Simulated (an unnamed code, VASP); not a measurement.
**Two plane-wave programs on YZr**

INCAR

```
PREC = Accurate
ENCUT = 500
EDIFF = 1E-6
ISMEAR = 0
SIGMA = 0.15
LREAL = F
LASPH = T
NELM = 120
ALGO = Normal
ISIF = 2
LWAVE = F
LCHARG = T
LELF = T
LVHAR = T
NBANDS = 18
GGA_COMPAT = F
```

Contents of KPOINTS:

```
regular mesh
0
Gamma
  18 18 10
```

File POSCAR:

```
YZr
1.0
    3.4235833799      0.0000000000      0.0000000000
   -1.7117916900      2.9649101790      0.0000000000
    0.0000000000      0.0000000000      4.8623283000
Y Zr
1 1
Direct
    0.6666666667      0.3333333333      0.5000000000
    0.3333333333      0.6666666667      0.0000000000
```

Input for the unnamed code:

```yaml
crystal:
  lattice:
    - [3.4235833799, 0.0, 0.0]
    - [-1.71179169, 2.964910179, 0.0]
    - [0.0, 0.0, 4.8623283]
  atoms:
    - { symbol: "Y", position: [0.6666666667, 0.3333333333, 0.5] }
    - { symbol: Zr, position: [0.3333333333, 0.6666666667, 0.0] }
basis:
  ecutwfc: 420
kpoints:
  mp_grid: { grid: [18, 18, 10] }
hamiltonian:
  xc: lda
scf:
  occupations: { method: gaussian, width: 0.15 }
output:
  forces: true
  stress: true
  eigenvalues: true
```

Change from the starting cell: strain -0.1000 x Voigt [0, 0, 1, 0, 0, 0], atoms carried along.

Alike in both runs: task single point; functional LDA; k mesh 18 × 18 × 10; occupations gaussian, width 0.15 eV; no spin polarisation.

|  | VASP | unnamed code |
| --- | --- | --- |
| version | VASP 6.6.1 | unnamed code |
| potentials or method | VASP PAW LDA potentials, release 64 (Y_sv, Zr_sv) | scalar-relativistic, plane waves, PAW |
| plane-wave cutoff (eV) | 500 | 420 |
| valence electrons in the cell | 23 | 23 |

|  | VASP | unnamed code | unnamed code less VASP |
| --- | --- | --- | --- |
| gap on the k mesh at the Fermi level (eV) | none | none | - |
| pressure (GPa) | 1.8 | 1.9 | +0.09 |
| traceless stress, the component that is largest in VASP (GPa) | 5.87 | 5.88 | +0.006 |

LDA's correlation is that of Perdew and Zunger in VASP and of Perdew and Wang (1992) in the unnamed code. A gap of «none» marks a metal or a gap that the smearing closes.

Time and hardware:

|  | unnamed code | VASP |
| --- | --- | --- |
| wall time | 13 s | not given |
| run on | 1 thread | 1 core |
| processor | not recorded | Intel Xeon 8259CL |
| launch command | `dft run input.yaml --threads 1 --pin off --max-ram 1228MiB --backend cpu --events-out ev --progress --plain --runs-dir out` | `mpirun -np 1 vasp_std > vasp.out` |

Each time is that of a single run on a host shared with other jobs, which can slow it. A time includes anything else that the run computed. The unnamed code was a development build.
